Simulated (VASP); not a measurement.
# GdN (Fm-3m) in VASP: a series of runs

GdN is run at these levels: LDA+U; tasks: single point.

Everything below comes from runs of VASP 6.6.1. Logs are shortened: lines on timing, memory, paths and dates and some standing lists are left out, and cuts for length are marked.

## Step 1: The cell of the first run

The structure is cubic, space group Fm-3m (No. 225). Conventional cell: a = 4.999 Å, b = 4.999 Å, c = 4.999 Å, α = 90.00°, β = 90.00°, γ = 90.00°. Within 3.3 Å of Gd (site symmetry m-3m) lie 6 N at 2.50 Å. N (site symmetry m-3m) has 6 Gd at 2.50 Å within 3.3 Å.

## Step 2: Single point, LDA+U, collinear spin, ferromagnetic start

The input, INCAR:

```
SYSTEM = GdN
ALGO = Normal ; EDIFF = 1E-6
ENCUT = 600 ; GGA = CA
GGA_COMPAT = .FALSE. ; ISIF = 2
ISMEAR = 0 ; ISPIN = 2
LASPH = .TRUE. ; LCHARG = .FALSE.
LDAU = .TRUE. ; LDAUJ = 0 0
LDAUL = 3 -1 ; LDAUPRINT = 1
LDAUTYPE = 2 ; LDAUU = 2 0
LMAXMIX = 6 ; LORBIT = 11
LREAL = .FALSE. ; LWAVE = .FALSE.
MAGMOM = 7 0 ; NBANDS = 22
NELM = 200 ; PREC = Accurate
SIGMA = 0.05
```

The input, KPOINTS:

```
k-points
0
G
  7 7 7
  0 0 0
```

The input, POSCAR:

```
GdN
1.0
    0.0000000000      2.4994985700      2.4994985700
    2.4994985700      0.0000000000      2.4994985700
    2.4994985700      2.4994985700      0.0000000000
Gd N
1 1
Direct
    0.5000000000      0.5000000000      0.5000000000
    0.0000000000      0.0000000000      0.0000000000
```

Potentials or basis: VASP PAW PBE potentials, release 64 (Gd, N).

Started as:

```bash
> cat potpaw_PBE.64/Gd/POTCAR potpaw_PBE.64/N/POTCAR > POTCAR
> mpirun -np 1 vasp_std > vasp.out
```

OUTCAR:

```text
SYSTEM = GdN
   EDIFF = 1E-6
   ENCUT = 600
   GGA = CA
   ISIF = 2
   ISMEAR = 0
   ISPIN = 2
   LASPH = .TRUE.
   LORBIT = 11
   LREAL = .FALSE.
   NELM = 200
   PREC = Accurate

 ion  position               nearest neighbor table
   1  0.500  0.500  0.500-   2 2.50   2 2.50   2 2.50   2 2.50   2 2.50   2 2.50
   2  0.000  0.000  0.000-   1 2.50   1 2.50   1 2.50   1 2.50   1 2.50   1 2.50

  LATTYP: Found a face centered cubic cell.
 ALAT       =     4.9989971400

  Lattice vectors:

 A1 = (   0.0000000000,   2.4994985700,   2.4994985700)
 A2 = (   2.4994985700,   0.0000000000,   2.4994985700)
 A3 = (   2.4994985700,   2.4994985700,   0.0000000000)

Analysis of symmetry for initial positions (statically):
=====================================================================
 Subroutine PRICEL returns:
 Original cell was already a primitive cell.

 Routine SETGRP: Setting up the symmetry group for a
 face centered cubic supercell.

 Subroutine GETGRP returns: Found 48 space group operations
 (whereof 48 operations were pure point group operations)
 out of a pool of 48 trial point group operations.

The static configuration has the point symmetry O_h .

Analysis of symmetry for dynamics (positions and initial velocities):
=====================================================================
 Subroutine PRICEL returns:
 Original cell was already a primitive cell.

 Routine SETGRP: Setting up the symmetry group for a
 face centered cubic supercell.

 Subroutine GETGRP returns: Found 48 space group operations
 (whereof 48 operations were pure point group operations)
 out of a pool of 48 trial point group operations.

The dynamic configuration has the point symmetry O_h .

Analysis of structural, dynamic, and magnetic symmetry:
=====================================================================
 Subroutine PRICEL returns:
 Original cell was already a primitive cell.

 Routine SETGRP: Setting up the symmetry group for a
 face centered cubic supercell.

[... 177 lines left out ...]
  o =  0.9880  v =  0.6124  0.0000 -0.7906  0.0000 -0.0000 -0.0000  0.0000  0.0000  0.0000  0.0000  0.0000  0.0000  0.0000  0.0000      0.0000  0.0000  0.0000  0.0000  0.0000  0.0000  0.0000  0.0000  0.0000  0.0000  0.0000  0.0000  0.0000  0.0000
  o =  0.9893  v = -0.7906  0.0000 -0.6124  0.0000 -0.0000 -0.0000  0.0000  0.0000  0.0000  0.0000  0.0000  0.0000  0.0000  0.0000      0.0000  0.0000  0.0000  0.0000  0.0000  0.0000  0.0000  0.0000  0.0000  0.0000  0.0000  0.0000  0.0000  0.0000
  o =  0.9893  v =  0.0000  0.0000 -0.0000  0.5278  0.5201  0.0000 -0.6715  0.0000  0.0000  0.0000  0.0000  0.0000  0.0000  0.0000      0.0000  0.0000  0.0000  0.0000  0.0000  0.0000  0.0000  0.0000  0.0000  0.0000  0.0000  0.0000  0.0000  0.0000
  o =  0.9893  v =  0.0000  0.0000  0.0000  0.8494 -0.3232  0.0000  0.4173  0.0000  0.0000  0.0000  0.0000  0.0000  0.0000  0.0000      0.0000  0.0000  0.0000  0.0000  0.0000  0.0000  0.0000  0.0000  0.0000  0.0000  0.0000  0.0000  0.0000  0.0000

 number of electron      23.0000005 magnetization       6.9996317

 Free energy of the ion-electron system (eV)
  ---------------------------------------------------
  ext. energy  EPLUGINS =         0.00000000
  ---------------------------------------------------
  free energy    TOTEN  =       -24.07967532 eV

  energy without entropy =      -24.07924746  energy(sigma->0) =      -24.07946139

 E-fermi :   3.3125     XC(G=0): -11.9244

 val. band max:        3.2868855474   @ k =   0.1429   0.1429   0.0000
 cond. band min:       3.6895373763   @ k =   0.4286   0.4286   0.0000
 fundamental gap:      0.4026518289
 Fermi energy:         3.3124881160

 spin component 1

 k-point     1 :       0.0000    0.0000    0.0000
  band No.  band energies     occupation
      1     -39.9197      1.00000
      2     -17.0876      1.00000
      3     -17.0876      1.00000
      4     -17.0876      1.00000
      5      -9.2544      1.00000
      6      -0.9123      1.00000
[... 489 lines left out ...]
     21      14.7450      0.00000
     22      16.2482      0.00000
 Fermi energy:         3.3124881160

 spin component 2

 k-point     1 :       0.0000    0.0000    0.0000
  band No.  band energies     occupation
      1     -37.0859      1.00000
      2     -14.9576      1.00000
      3     -14.9576      1.00000
      4     -14.9576      1.00000
      5      -9.2328      1.00000
      6       2.8112      1.00000
[... 489 lines left out ...]
     21      15.4444      0.00000
     22      17.1947      0.00000

------------------------ aborting loop because EDIFF is reached ----------------------------------------

  FORCE on cell =-STRESS in cart. coord.  units (eV):
  Direction    XX          YY          ZZ          XY          YZ          ZX
  --------------------------------------------------------------------------------------
  -------------------------------------------------------------------------------------
  Total       -1.8675529     -1.8675529     -1.8675529      0.0000000     -0.0000000     -0.0000000
  in kB      -95.8064638    -95.8064638    -95.8064638      0.0000000     -0.0000000     -0.0000000
  external PRESSURE =     -95.8064638 kB  Pullay stress =       0.0000000 kB

 VOLUME and BASIS-vectors are now :
 -----------------------------------------------------------------------------
  energy-cutoff  :      600.00
  volume of cell :       31.23
      direct lattice vectors                 reciprocal lattice vectors
     0.000000000  2.499498570  2.499498570    -0.200040122  0.200040122  0.200040122
     2.499498570  0.000000000  2.499498570     0.200040122 -0.200040122  0.200040122
     2.499498570  2.499498570  0.000000000     0.200040122  0.200040122 -0.200040122

 POSITION                                       TOTAL-FORCE (eV/Angst)
 -----------------------------------------------------------------------------------
      2.49950      2.49950      2.49950         0.000000      0.000000     -0.000000
      0.00000      0.00000      0.00000        -0.000000     -0.000000      0.000000
 -----------------------------------------------------------------------------------
    total drift:                                0.000000      0.000000      0.000000

  FREE ENERGIE OF THE ION-ELECTRON SYSTEM (eV)
  ---------------------------------------------------
  free  energy   TOTEN  =       -24.0796753232 eV

  energy  without entropy=      -24.0792474555  energy(sigma->0) =      -24.07946139

 total charge

# of ion       s       p       d       f       tot
--------------------------------------------------
    1        2.030   5.629   0.542   6.987  15.188
    2        1.229   2.357   0.000   0.000   3.587
--------------------------------------------------
tot          3.259   7.986   0.542   6.987  18.775

 magnetization (x)

# of ion       s       p       d       f       tot
--------------------------------------------------
    1       -0.003  -0.060   0.076   6.837   6.850
    2       -0.007  -0.076   0.000   0.000  -0.084
--------------------------------------------------
tot         -0.010  -0.136   0.076   6.837   6.767
```

OSZICAR:

```text
N       E                     dE             d eps       ncg     rms          rms(c)
DAV:   1     0.131694107549E+03    0.13169E+03   -0.88074E+03  2430   0.589E+03
DAV:   2    -0.305586144859E+01   -0.13475E+03   -0.11544E+03  2426   0.445E+02
DAV:   3    -0.218486782927E+02   -0.18793E+02   -0.18360E+02  2720   0.123E+02
[... 16 lines left out ...]
DAV:  20    -0.240803338262E+02   -0.36656E-03   -0.15796E-03  3154   0.601E-01    0.968E-01
DAV:  21    -0.240797293292E+02    0.60450E-03   -0.13765E-03  2394   0.168E+00    0.589E-01
DAV:  22    -0.240796924736E+02    0.36856E-04   -0.23693E-04  3236   0.353E-01    0.169E-01
DAV:  23    -0.240796699608E+02    0.22513E-04   -0.13626E-04  2194   0.547E-01    0.168E-01
DAV:  24    -0.240796750236E+02   -0.50628E-05   -0.49524E-05  3060   0.748E-02    0.582E-02
DAV:  25    -0.240796753232E+02   -0.29958E-06   -0.21901E-06  1784   0.293E-02
   1 F= -.24079675E+02 E0= -.24079461E+02  d E =-.427868E-03  mag=     7.0000
```

stdout:

```text
POSCAR found type information on POSCAR GdN
 POSCAR found :  2 types and       2 ions
 scaLAPACK will be used
 -----------------------------------------------------------------------------
|                                                                             |
|                                                                             |
|     You enforced a specific xc type in the INCAR file but a different       |
|     I HOPE YOU KNOW WHAT YOU ARE DOING!                                     |
|                                                                             |
 -----------------------------------------------------------------------------

 LDA part: xc-table for (Slater(with rela. corr.)+CA(PZ))
 , standard interpolation
 POSCAR, INCAR and KPOINTS ok, starting setup
 FFT: planning ... GRIDC
 FFT: planning ... GRID_SOFT
 FFT: planning ... GRID
 WAVECAR not read
 entering main loop
```

It took 93 s on 1 thread of Intel Xeon 8481C, shared host; peak memory 0.18 GiB.

Results:

| Property | Result |
| --- | --- |
| Free energy | -24.0797 eV |
| Pressure | -9.6 GPa |
| Band gap on the k mesh | zero (filled and empty bands overlap) |
| Net moment | 7.00 μB per cell |
| Site moments | Gd +6.85; N -0.08 μB |
| Valence electrons inside the program's atomic spheres | Gd 15.19; N 3.59 |

Levels at points of the mesh, in eV from the Fermi level:
Spin up:
| k point | band 13 | band 14 | band 15 | band 16 | band 17 | band 18 |
| --- | --- | --- | --- | --- | --- | --- |
| (0.00, 0.00, 0.00) | 0.38 | 0.38 | 0.38 | 2.64 | 2.64 | 2.64 |
Spin down:
```
           k point  band 4  band 5  band 6  band 7  band 8  band 9  band 10  band 11  band 12  band 13
(0.00, 0.00, 0.00)  -18.27  -12.55   -0.50   -0.50   -0.50    2.46     3.02     3.02     3.02     3.38
```

Eigenvalues of the final occupation matrices:
| site | spin | trace | eigenvalues |
| --- | --- | --- | --- |
| site 1 f | 1 | 6.92 | 0.99 0.99 0.99 0.99 0.99 0.99 0.99 |
| site 1 f | 2 | 0.08 | 0.00 0.01 0.01 0.01 0.02 0.02 0.02 |

Caveat: the cell stands under tension; the PAW data sets were made with another functional, which shifts forces and pressure a little; spin-orbit coupling is left out, which moves the levels of the heavy elements; a cell with one magnetic atom can't hold antiferromagnetic order, which such compounds often take. The state reached can hang on the start; a lower one may exist.

## Step 3: Single point, LDA+U, collinear spin

The input, INCAR:

```
  ALGO = Normal
  EDIFF = 1E-6
  ENCUT = 600
  GGA = CA
  GGA_COMPAT = False
  ISIF = 2
  ISMEAR = 0
  ISPIN = 2
  LASPH = True
  LCHARG = False
  LDAU = True
  LDAUJ = 0 0
  LDAUL = 3 -1
  LDAUPRINT = 1
  LDAUTYPE = 2
  LDAUU = 2 0
  LMAXMIX = 6
  LORBIT = 11
  LREAL = False
  LWAVE = False
  MAGMOM = 7.58 -0.12
  NBANDS = 22
  NELM = 200
  PREC = Accurate
  SIGMA = 0.05
```

The input, KPOINTS:

```
k-points
0
Gamma
  7 7 7
```

POSCAR is that of step 2.

Potentials or basis: VASP PAW PBE potentials, release 64 (Gd, N).

Started as:

```bash
> cat potpaw_PBE.64/Gd/POTCAR potpaw_PBE.64/N/POTCAR > POTCAR
> mpirun -np 1 vasp_std > vasp.out
```

Run time: 91 s. Hardware: 1 thread of Intel Xeon 8481C, shared host; peak memory 0.18 GiB.

The run converged. Its results:

- Free energy: -24.0797 eV
- Pressure: -9.5 GPa
- Band gap on the k mesh: zero (filled and empty bands overlap)
- Net moment: 7.00 μB per cell
- Site moments: Gd +6.85; N -0.08 μB
- Valence electrons inside the program's atomic spheres: Gd 15.19; N 3.59

Levels at points of the mesh, in eV from the Fermi level:
Spin up:
```csv
k point,band 11,band 12,band 13,band 14,band 15,band 16,band 17,band 18,band 19,band 20
"(0.00, 0.00, 0.00)",-3.90,-3.90,0.38,0.38,0.38,2.64,2.64,2.64,3.46,4.75
```
Spin down:
```
           k point  band 6  band 7  band 8  band 9  band 10  band 11
(0.00, 0.00, 0.00)   -0.50   -0.50   -0.50    2.46     3.02     3.02
```

Eigenvalues of the final occupation matrices:
```tsv
site	spin	trace	eigenvalues
site 1 f	1	6.92	0.99 0.99 0.99 0.99 0.99 0.99 0.99
site 1 f	2	0.08	0.00 0.01 0.01 0.01 0.02 0.02 0.02
```

Caveat: the cell stands under tension; the PAW data sets were made with another functional, which shifts forces and pressure a little; spin-orbit coupling is left out, which moves the levels of the heavy elements; a cell with one magnetic atom can't hold antiferromagnetic order, which such compounds often take.

The gap in the log of VASP goes by the Fermi energy; the results here count the filled bands.